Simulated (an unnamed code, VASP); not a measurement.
KMg2Ti: VASP beside the unnamed code

The input INCAR:

```
PREC = Accurate
ENCUT = 520
EDIFF = 1E-6
ISMEAR = 0
SIGMA = 0.1
LREAL = False
LASPH = True
NELM = 100
ALGO = Fast
ISIF = 2
LWAVE = False
LCHARG = True
GGA = PE
LELF = True
LVHAR = True
NBANDS = 35
```

KPOINTS

```
Automatic mesh
0
Gamma
  6 6 2
```

The input POSCAR:

```
KMg2Ti
1.0
    3.4981444508      0.0000000000      0.0000000000
   -1.7490722254      3.0294819604      0.0000000000
    0.0000000000      0.0000000000     15.6560311083
K Mg Ti
2 4 2
Direct
    0.3333333333      0.6666666667      0.7500000000
    0.6666666667      0.3333333333      0.2500000000
    0.3333333333      0.6666666667      0.4140000000
    0.6666666667      0.3333333333      0.9140000000
    0.6666666667      0.3333333333      0.5860000000
    0.3333333333      0.6666666667      0.0860000000
    0.0000000000      0.0000000000      0.5000000000
    0.0000000000      0.0000000000      0.0000000000
```

Input for the unnamed code:

```yaml
crystal:
  lattice:
    - [3.4981444508, 0.0, 0.0]
    - [-1.7490722254, 3.0294819604, 0.0]
    - [0.0, 0.0, 15.6560311083]
  atoms:
    - { symbol: K, position: [0.3333333333, 0.6666666667, 0.75] }
    - { symbol: K, position: [0.6666666667, 0.3333333333, 0.25] }
    - { symbol: Mg, position: [0.3333333333, 0.6666666667, 0.414] }
    - { symbol: Mg, position: [0.6666666667, 0.3333333333, 0.914] }
    - { symbol: Mg, position: [0.6666666667, 0.3333333333, 0.586] }
    - { symbol: Mg, position: [0.3333333333, 0.6666666667, 0.086] }
    - { symbol: Ti, position: [0.0, 0.0, 0.5] }
    - { symbol: Ti, position: [0.0, 0.0, 0.0] }
basis:
  ecutwfc: 420
kpoints:
  mp_grid: { grid: [6, 6, 2] }
hamiltonian:
  xc: pbe
scf:
  occupations: { method: gaussian, width: 0.1 }
  lower_state_search: "off"
output:
  forces: true
  stress: true
  eigenvalues: true
```

Alike in both runs: task single point; functional PBE; k mesh 6 × 6 × 2; occupations gaussian, width 0.1 eV; no spin polarisation.

|  | VASP | unnamed code |
| --- | --- | --- |
| version | VASP 6.6.1 | unnamed code |
| potentials or method | VASP PAW PBE potentials, release 64 (K_sv, Mg, Ti_sv) | scalar-relativistic, plane waves, PAW |
| plane-wave cutoff (eV) | 520 | 420 |
| valence electrons in the cell | 50 | 82 |

|  | VASP | unnamed code | unnamed code less VASP |
| --- | --- | --- | --- |
| gap on the k mesh at the Fermi level (eV) | none | none | - |
| pressure (GPa) | 20.3 | 20.3 | 0.00 |
| traceless stress, the component that is largest in VASP (GPa) | 3.02 | 2.99 | -0.024 |
| rms of the force components (eV/Å) | 1.067 | 1.070 | +0.0031 |

Atom by atom the forces differ by 0.003 eV/Å (rms over components). A gap of «none» marks a metal or a gap that the smearing closes. VASP's potentials hold 50 valence electrons a cell and the unnamed code's 82, so a difference there can come from the potentials and not from the codes.

How long it took:

|  | VASP | unnamed code |
| --- | --- | --- |
| wall time | not given | 6.4 s |
| run on | 1 core | 1 thread |
| processor | Intel Xeon 6975P-C (Granite Rapids) | Arm Neoverse V2 |
| launch command | `mpirun -np 1 vasp_std > vasp.out` | `dft run input.yaml --threads 1 --pin off --max-ram 2560MiB --backend cpu --events-out ev --progress --plain --runs-dir out` |

Each time is that of a single run on a host shared with other jobs, which can slow it. A run may also have computed things that aren't shown. The unnamed code was a development build.
